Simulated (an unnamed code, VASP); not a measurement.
# Sn in VASP and in the unnamed code

File INCAR:

```
SYSTEM = Sn
PREC = Accurate
ENCUT = 600
EDIFF = 1E-7
ISMEAR = -1
SIGMA = 0.05
LREAL = .False.
LASPH = .True.
NELM = 60
ALGO = Normal
ISIF = 3
LWAVE = .False.
LCHARG = .False.
GGA = PS
IBRION = 2
NSW = 60
EDIFFG = -0.01
```

The input KPOINTS:

```
regular mesh
0
Gamma
  7 7 7
  0 0 0
```

The input POSCAR:

```
Sn
1.0
    0.0000000000      3.2333428000      3.2333428000
    3.2333428000      0.0000000000      3.2333428000
    3.2333428000      3.2333428000      0.0000000000
Sn
2
Direct
    0.7500000000      0.7500000000      0.7500000000
    0.5000000000      0.5000000000      0.5000000000
```

input.yaml

```yaml
crystal:
  lattice:
    - [0.0, 3.2333428, 3.2333428]
    - [3.2333428, 0.0, 3.2333428]
    - [3.2333428, 3.2333428, 0.0]
  atoms:
    - { symbol: Sn, position: [0.75, 0.75, 0.75] }
    - { symbol: Sn, position: [0.5, 0.5, 0.5] }
hamiltonian:
  xc: pbesol
  pseudopotentials: { kind: paw }
kpoints:
  mp_grid: { grid: [7, 7, 7] }
scf:
  occupations: { method: fermi_dirac, width: 0.05 }
output:
  forces: true
  stress: true
relax:
  f_tol: 0.01
  max_steps: 40
  cell: { stress_tol: 0.05 }
```

Alike in both runs: task relaxation of cell and atoms; functional PBEsol; k mesh 7 × 7 × 7; occupations fermi-dirac, width 0.05 eV; no spin polarisation.

|  | VASP | unnamed code |
| --- | --- | --- |
| version | VASP 6.6.1 | unnamed code |
| potentials or method | VASP PAW PBE potentials, release 64 (Sn_d) | unnamed-code PAW |
| plane-wave cutoff (eV) | 600 | 420 |
| valence electrons in the cell | 28 | 28 |

The unnamed code gave:

| Property | Result |
| --- | --- |
| relaxed volume (Å³/atom) | 34.99 |
| relaxed length of the cell vector where the two differ most in proportion (Å) | 4.626 |

Question: What did VASP give for the same quantities?

Answer: Relaxed volume (Å³/atom): 34.96; relaxed length of the cell vector where the two differ most in proportion (Å): 4.624.

VASP's potentials were made for PBE, not for PBEsol.

Noted on the unnamed code's run: the plane-wave basis is chosen anew once the cell has moved, so the energies of steps on either side of that aren't comparable.

Time and hardware:

|  | VASP | unnamed code |
| --- | --- | --- |
| wall time | not given | 16 s |
| run on | 1 core | 2 threads |
| processor | Intel Xeon Platinum 8488C (Sapphire Rapids) | Intel Xeon at 2.5 GHz (Skylake/Cascade Lake) |
| launch command | `mpirun -np 1 vasp_std > vasp.out` | `dft run input.yaml --threads 2 --pin off --max-ram 5632MiB --backend cpu --events-out ev --progress --plain --runs-dir out` |

Each time is that of a single run on a shared host, so it is rough. The unnamed code's time covers its whole relaxation, of 5 steps. The unnamed code was a development build. These times show the scale of the cost.
